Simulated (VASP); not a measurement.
Input of a VASP 6.6.1 run:

INCAR

```
  ALGO = Normal
  EDIFF = 1E-6
  ENCUT = 500
  GGA = PE
  GGA_COMPAT = False
  ISIF = 2
  ISMEAR = -1
  LASPH = True
  LCHARG = True
  LELF = True
  LREAL = False
  LVHAR = True
  LWAVE = False
  NBANDS = 40
  NELM = 120
  PREC = Accurate
  SIGMA = 0.1
```

KPOINTS

```
Automatic mesh
0
Gamma
  3 3 4
  0 0.5 0.5
```

Contents of POSCAR:

```
K2RhCl4
1.0
    7.0545730000      0.1072320000      0.0521300000
    0.1072320000      7.0287560000     -0.0483200000
    0.0308010000     -0.0285500000      4.2477520000
K Rh Cl
2 1 4
Direct
    0.9953410000      0.5079730000      0.5223270000
    0.4762930000      0.9919330000      0.4982230000
    0.9933650000      0.0099300000      0.0114580000
    0.2392320000      0.2577890000      0.9961610000
    0.7893610000      0.2459790000      0.9805050000
    0.7701110000      0.7623960000      0.0206570000
    0.2553260000      0.7734790000      0.9850670000
```

Potentials or basis: VASP PAW PBE potentials, release 64 (K_sv, Rh_pv, Cl).

Run with:

```console
$ cat potpaw_PBE.64/K_sv/POTCAR potpaw_PBE.64/Rh_pv/POTCAR potpaw_PBE.64/Cl/POTCAR > POTCAR
$ mpirun -np 1 vasp_std > vasp.out
```

Task: Predict the largest force.

Result: 2.457 eV/Å.

Task: Estimate the pressure.

Result: 0.1 GPa.

Task: Predict the band gap on the k mesh.

Result: Zero (an odd number of electrons rules out a gap without spin polarisation).

Stress tensor (GPa, compression positive):
```
 0.29 -1.88  0.03
-1.88  0.07 -0.15
 0.03 -0.15  0.05
```

Caveat: the k points lie up to 0.37 Å⁻¹ apart, too coarse for converged energies and pressures of a metal; an odd number of electrons without spin polarisation forces a metal; a magnetic or distorted state may lie lower.

Timing: the PBE single point behind this (7 atoms in its input) took 3.1 min on one MPI rank of Intel Xeon (Emerald Rapids). The host was shared with other jobs, which can slow a run.
